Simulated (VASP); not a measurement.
# CdS (F-43m) in VASP: a series of runs

CdS is run at these levels: PBEsol, r2SCAN; tasks: single point.

Program: VASP 6.6.1. These are calculated values, not measurements. Logs are shortened: lines on timing, memory, paths and dates and some standing lists are left out, and cuts for length are marked.

### Step 1. The cell of the first run

The structure is cubic, space group F-43m (No. 216). Conventional cell: a = 5.824 Å, b = 5.824 Å, c = 5.824 Å, α = 90.00°, β = 90.00°, γ = 90.00°. Within 3.3 Å of Cd (site symmetry -43m) lie 4 S at 2.52 Å. S (site symmetry -43m) has 4 Cd at 2.52 Å within 3.3 Å.

### Step 2. Single point, PBEsol

Contents of INCAR:

```
  PREC = Accurate
  ENCUT = 400
  EDIFF = 1E-6
  ISMEAR = -1
  SIGMA = 0.05
  LREAL = False
  LASPH = True
  NELM = 120
  ALGO = Normal
  ISIF = 2
  LWAVE = False
  LCHARG = True
  GGA = PS
  LELF = True
  LVHAR = True
  NBANDS = 26
  GGA_COMPAT = False
```

Contents of KPOINTS:

```
regular mesh
0
Gamma
  6 4 6
```

Contents of POSCAR:

```
CdS
1.0
    2.9122460000     -2.9122460000      0.0000000000
    0.0000000000      0.0000000000      5.8244920000
   -2.9122460000     -2.9122460000      0.0000000000
Cd S
2 2
Direct
    0.0000000000      0.0000000000      0.0000000000
    0.5000000000      0.5000000000      0.5000000000
    0.0000000000      0.2500000000      0.5000000000
    0.5000000000      0.7500000000      0.0000000000
```

Potentials or basis: VASP PAW PBE potentials, release 64 (Cd, S).

The run is started by

```sh
cat potpaw_PBE.64/Cd/POTCAR potpaw_PBE.64/S/POTCAR > POTCAR
mpirun -np 1 vasp_std > vasp.out
```

OUTCAR:

```text
PREC = Accurate
   ENCUT = 400
   EDIFF = 1E-6
   ISMEAR = -1
   LREAL = False
   LASPH = True
   NELM = 120
   ISIF = 2
   GGA = PS

 ion  position               nearest neighbor table
   1  0.000  0.000  0.000-   3 2.52   4 2.52   3 2.52   4 2.52
   2  0.500  0.500  0.500-   3 2.52   4 2.52   4 2.52   3 2.52
   3  0.000  0.250  0.500-   1 2.52   2 2.52   1 2.52   2 2.52
   4  0.500  0.750  0.000-   1 2.52   2 2.52   2 2.52   1 2.52

  LATTYP: Found a simple tetragonal cell.
 ALAT       =     4.1185377902
 C/A-ratio  =     1.4142135624

  Lattice vectors:

 A1 = (  -2.9122460000,   2.9122460000,   0.0000000000)
 A2 = (  -2.9122460000,  -2.9122460000,   0.0000000000)
 A3 = (   0.0000000000,   0.0000000000,   5.8244920000)

Analysis of symmetry for initial positions (statically):
=====================================================================
 Subroutine PRICEL returns following result:

  LATTYP: Found a face centered cubic cell.
 ALAT       =     5.8244920000

  Lattice vectors:

 A1 = (  -2.9122460000,   0.0000000000,   2.9122460000)
 A2 = (  -2.9122460000,  -2.9122460000,   0.0000000000)
 A3 = (   0.0000000000,  -2.9122460000,   2.9122460000)

   2 primitive cells build up your supercell.

 Routine SETGRP: Setting up the symmetry group for a
 simple tetragonal supercell.

 Subroutine GETGRP returns: Found  8 space group operations
 (whereof  8 operations were pure point group operations)
 out of a pool of 16 trial point group operations.

The static configuration has the point symmetry D_2d.

Analysis of symmetry for dynamics (positions and initial velocities):
=====================================================================
 Subroutine PRICEL returns following result:

  LATTYP: Found a face centered cubic cell.
 ALAT       =     5.8244920000

  Lattice vectors:

 A1 = (  -2.9122460000,   0.0000000000,   2.9122460000)
 A2 = (  -2.9122460000,  -2.9122460000,   0.0000000000)
 A3 = (   0.0000000000,  -2.9122460000,   2.9122460000)

   2 primitive cells build up your supercell.

 Routine SETGRP: Setting up the symmetry group for a
 simple tetragonal supercell.

 Subroutine GETGRP returns: Found  8 space group operations
 (whereof  8 operations were pure point group operations)
 out of a pool of 16 trial point group operations.

The dynamic configuration has the point symmetry D_2d.

 Subroutine INISYM returns: Found  8 space group operations
 (whereof  8 operations are pure point group operations),
 and found     2 'primitive' translations

----------------------------------------------------------------------------------------

                                     Primitive cell

  volume of cell :      49.3985

  direct lattice vectors                    reciprocal lattice vectors
    -2.912246000  0.000000000  2.912246000    -0.171688793  0.171688793  0.171688793
    -2.912246000 -2.912246000  0.000000000    -0.171688793 -0.171688793 -0.171688793
     0.000000000 -2.912246000  2.912246000     0.171688793 -0.171688793  0.171688793

  length of vectors
     4.118537790  4.118537790  4.118537790     0.297373712  0.297373712  0.297373712

  position of ions in fractional coordinates (direct lattice)
     0.000000000  0.000000000  0.000000000
     0.250000000  0.250000000  0.250000000

  ion indices of the primitive-cell ions
   primitive index   ion index
                 1           1
                 2           3

----------------------------------------------------------------------------------------

 KPOINTS: regular mesh

Automatic generation of k-mesh.
 Grid dimensions read from file:
 generate k-points for:    6    4    6

 Generating k-lattice:

  Cartesian coordinates                     Fractional coordinates (reciprocal lattice)
     0.028614799 -0.028614799  0.000000000     0.166666667  0.000000000  0.000000000
     0.000000000  0.000000000  0.042922198     0.000000000  0.250000000  0.000000000
    -0.028614799 -0.028614799  0.000000000     0.000000000  0.000000000  0.166666667

  Length of vectors
     0.040467437  0.042922198  0.040467437

  Shift w.r.t. Gamma in fractional coordinates (k-lattice)
     0.000000000  0.000000000  0.000000000

 Subroutine IBZKPT returns following result:
 ===========================================

 Found     30 irreducible k-points:

 Following reciprocal coordinates:
            Coordinates               Weight
  0.000000  0.000000  0.000000      1.000000
  0.166667  0.000000  0.000000      4.000000
  0.333333  0.000000  0.000000      4.000000
  0.500000  0.000000  0.000000      2.000000
  0.000000  0.250000  0.000000      2.000000
  0.166667  0.250000  0.000000      8.000000
[... 16 lines left out ...]
  0.500000  0.000000  0.333333      4.000000
  0.333333  0.250000  0.333333      8.000000
 [... further k-points ...]
   k-points           NKPTS =     30   k-points in BZ     NKDIM =     30   number of bands    NBANDS=     26
   number of dos      NEDOS =    301   number of ions     NIONS =      4
   total plane-waves  NPLWV =  31360
   dimension x,y,z NGX =    28 NGY =   40 NGZ =   28
   dimension x,y,z NGXF=    56 NGYF=   80 NGZF=   56
   ions per type =               2   2
   NGX,Y,Z   is equivalent  to a cutoff of  11.30, 11.42, 11.30 a.u.
   NGXF,Y,Z  is equivalent  to a cutoff of  22.60, 22.83, 22.60 a.u.
 SYSTEM =  unknown system
   PREC   = accura    normal or accurate (medium, high low for compatibility)
   ISTART =      0    job   : 0-new  1-cont  2-samecut
   ICHARG =      2    charge: 1-file 2-atom 10-const
   ISPIN  =      1    spin polarized calculation?
   LNONCOLLINEAR =      F non collinear calculations
   LSORBIT =      F    spin-orbit coupling
   LASPH  =      T    aspherical Exc in radial PAW
   ENCUT  =  400.0 eV  29.40 Ry    5.42 a.u.   6.72  9.50  6.72*2*pi/ulx,y,z
   NELM   =    120;   NELMIN=  2; NELMDL= -5     # of ELM steps
   EDIFF  = 0.1E-05   stopping-criterion for ELM
   LREAL  =      F    real-space projection
   EDIFFG = 0.1E-04   stopping-criterion for IOM
   NSW    =      0    number of steps for IOM
   IBRION =     -1    ionic relax: 0-MD 1-quasi-New 2-CG
   NFREE  =      0    steps in history (QN), initial steepest desc. (CG)
   ISIF   =      2    stress and relaxation
   ISYM   =      2    0-nonsym 1-usesym 2-fastsym
   POTIM  = 0.5000    time-step for ionic-motion
   TEBEG  =    0.0;   TEEND  =   0.0 temperature during run
   PSTRESS=    0.0 pullay stress
   NELECT =      36.0000    total number of electrons
   NUPDOWN=      -1.0000    fix difference up-down
   EMIN   =  10.00;   EMAX   =-10.00  energy-range for DOS
   EFERMI =   0.00;   METHOD = LEGACY
   ISMEAR =    -1;   SIGMA  =   0.05  broadening in eV -4-tet -1-fermi 0-gaus
   EFERMI_NEDOS =   21; number of points for ismear=-14 and -15
   IALGO  =     38    algorithm
   IMIX   =      4    mixing-type and parameters
     AMIX     =   0.40;   BMIX     =  1.00
     AMIX_MAG =   1.60;   BMIX_MAG =  1.00
  volume/ion in A,a.u.               =      24.70       166.68
  Fermi-wavevector in a.u.,A,eV,Ry     =   1.169304  2.209665 18.602878  1.367273
  Thomas-Fermi vector in A             =   2.305779
   LORBIT       =      0    0 simple, 1 ext, 2 COOP (PROOUT), +10 PAW based schemes
   GGA     = PS    functional components
   LHFCALC =     F    Hartree Fock is set to
   AEXX    =    0.0000 exact exchange contribution
   IVDW    =     0    specifies the selected vdW correction
   LEPSILON=     F    determine dielectric tensor
   LRPA    =     F    only Hartree local field effects (RPA)
 non-spin polarized calculation
  energy-cutoff  :      400.00
  volume of cell :       98.80
 maximum number of plane-waves:      1868
 NGX is ok and might be reduce to    28

 number of electron      35.9999964 magnetization

 Free energy of the ion-electron system (eV)
  ---------------------------------------------------
  ext. energy  EPLUGINS =         0.00000000
  ---------------------------------------------------
  free energy    TOTEN  =       -13.62151301 eV

  energy without entropy =      -13.62151179  energy(sigma->0) =      -13.62151240

 E-fermi :   1.7929     XC(G=0):  -9.3988

 val. band max:        1.2513960981   @ k =   0.0000   0.0000   0.0000
 cond. band min:       2.2663413863   @ k =   0.0000   0.0000   0.0000
 fundamental gap:      1.0149452882
 Fermi energy:         1.7928799556

 k-point     1 :       0.0000    0.0000    0.0000
  band No.  band energies     occupation
      1     -11.1618      2.00000
      2     -10.5822      2.00000
      3      -6.4936      2.00000
      4      -6.4936      2.00000
      5      -6.4936      2.00000
      6      -6.2816      2.00000
[... 18 lines left out ...]
     25      10.3461      0.00000
     26      11.9470      0.00000

 k-point     2 :       0.1667    0.0000    0.0000
  band No.  band energies     occupation
      1     -11.0858      2.00000
      2     -10.5854      2.00000
      3      -6.4708      2.00000
      4      -6.4572      2.00000
      5      -6.4358      2.00000
      6      -6.2800      2.00000
[... 18 lines left out ...]
     25       9.9345      0.00000
     26      10.8917      0.00000

 k-point     3 :       0.3333    0.0000    0.0000
  band No.  band energies     occupation
      1     -10.9044      2.00000
      2     -10.6178      2.00000
      3      -6.4088      2.00000
      4      -6.3866      2.00000
      5      -6.3102      2.00000
      6      -6.2324      2.00000
[... 572 lines left out ...]
 k-point    23 :       0.5000    0.0000    0.3333
  band No.  band energies     occupation
      1     -10.6175      2.00000
      2     -10.6175      2.00000
      3      -6.2722      2.00000
      4      -6.2722      2.00000
      5      -6.1927      2.00000
      6      -6.1927      2.00000
[... 18 lines left out ...]
     25      10.9963      0.00000
     26      10.9963      0.00000

 k-point    24 :       0.3333    0.2500    0.3333
  band No.  band energies     occupation
      1     -10.7027      2.00000
      2     -10.6036      2.00000
      3      -6.3004      2.00000
      4      -6.3000      2.00000
      5      -6.2767      2.00000
      6      -6.2135      2.00000
[... 18 lines left out ...]
     25       9.9362      0.00000
     26      10.1898      0.00000

 [... further k-points ...]

------------------------ aborting loop because EDIFF is reached ----------------------------------------

  FORCE on cell =-STRESS in cart. coord.  units (eV):
  Direction    XX          YY          ZZ          XY          YZ          ZX
  --------------------------------------------------------------------------------------
  -------------------------------------------------------------------------------------
  Total        0.0054902      0.0054902     -0.0059621      0.0000000      0.0000000      0.0000000
  in kB        0.0890331      0.0890331     -0.0966862      0.0000000      0.0000000      0.0000000
  external PRESSURE =       0.0271267 kB  Pullay stress =       0.0000000 kB

 VOLUME and BASIS-vectors are now :
 -----------------------------------------------------------------------------
  energy-cutoff  :      400.00
  volume of cell :       98.80
      direct lattice vectors                 reciprocal lattice vectors
     2.912246000 -2.912246000  0.000000000     0.171688793 -0.171688793  0.000000000
     0.000000000  0.000000000  5.824492000     0.000000000  0.000000000  0.171688793
    -2.912246000 -2.912246000  0.000000000    -0.171688793 -0.171688793  0.000000000

 POSITION                                       TOTAL-FORCE (eV/Angst)
 -----------------------------------------------------------------------------------
      0.00000      0.00000      0.00000         0.000000     -0.000000      0.000000
      0.00000     -2.91225      2.91225         0.000000     -0.000000      0.000000
     -1.45612     -1.45612      1.45612        -0.000000      0.000000     -0.000000
      1.45612     -1.45612      4.36837        -0.000000      0.000000     -0.000000
 -----------------------------------------------------------------------------------
    total drift:                               -0.000000     -0.000000     -0.000000

  FREE ENERGIE OF THE ION-ELECTRON SYSTEM (eV)
  ---------------------------------------------------
  free  energy   TOTEN  =       -13.6215130122 eV

  energy  without entropy=      -13.6215117928  energy(sigma->0) =      -13.62151240
```

Wall time 64 s (1 thread of AMD EPYC (Zen 3), shared host); peak memory 0.16 GiB.

Results:

```yaml
Free_energy: -13.6215 eV
Pressure: 0.0 GPa
Band_gap_on_the_k_mesh: 1.01 eV
```

Caveat: the PAW data sets were made with another functional, which shifts forces and pressure a little.

### Step 3. Single point, r2SCAN

POSCAR is that of step 2.

Contents of INCAR.step1:

```
PREC = Accurate
ENCUT = 440
ISMEAR = -1
SIGMA = 0.05
LREAL = F
LASPH = T
NELM = 120
NBANDS = 26
GGA = PE
ALGO = Normal
EDIFF = 1E-5
LWAVE = T
LCHARG = F
GGA_COMPAT = F
```

Contents of INCAR.step2:

```
PREC = Accurate
ENCUT = 440
EDIFF = 1E-6
ISMEAR = -1
SIGMA = 0.05
LREAL = F
LASPH = T
NELM = 120
ALGO = Normal
ISIF = 2
LWAVE = F
LCHARG = F
METAGGA = R2SCAN
LMIXTAU = T
NBANDS = 26
ISTART = 1
GGA_COMPAT = F
```

Contents of KPOINTS:

```
regular mesh
0
Gamma
  4 3 4
```

Potentials or basis: VASP PAW PBE potentials, release 64 (Cd, S).

The run is started by

```sh
cat potpaw_PBE.64/Cd/POTCAR potpaw_PBE.64/S/POTCAR > POTCAR
cp INCAR.step1 INCAR
mpirun -np 1 vasp_std > vasp.out
cp INCAR.step2 INCAR
mpirun -np 1 vasp_std > vasp.out
```

It took 1.7 min on 1 thread of Intel Xeon 8481C, shared host; peak memory 0.19 GiB.

It converged, with:

```
Free energy            : -59.3283 eV
Pressure               : 2.0 GPa
Band gap on the k mesh : 1.60 eV
```

Levels at points of the mesh, in eV from the valence-band top:
| k point | band 14 | band 15 | band 16 | band 17 | band 18 | band 19 | band 20 | band 21 | band 22 | band 23 |
| --- | --- | --- | --- | --- | --- | --- | --- | --- | --- | --- |
| (0.00, 0.00, 0.00) | -1.94 | -1.94 | 0.00 | 0.00 | 0.00 | 1.60 | 3.83 | 4.76 | 7.07 | 7.07 |
| (0.50, 0.00, 0.00) | -3.53 | -2.09 | -2.09 | -0.79 | -0.79 | 4.81 | 4.81 | 6.50 | 6.50 | 7.21 |
| (0.50, 0.00, 0.50) | -4.00 | -1.95 | -1.95 | -1.94 | -1.94 | 3.83 | 3.83 | 4.76 | 4.76 | 9.82 |

Caveat: the PAW data sets were made with another functional, which shifts forces and pressure a little.
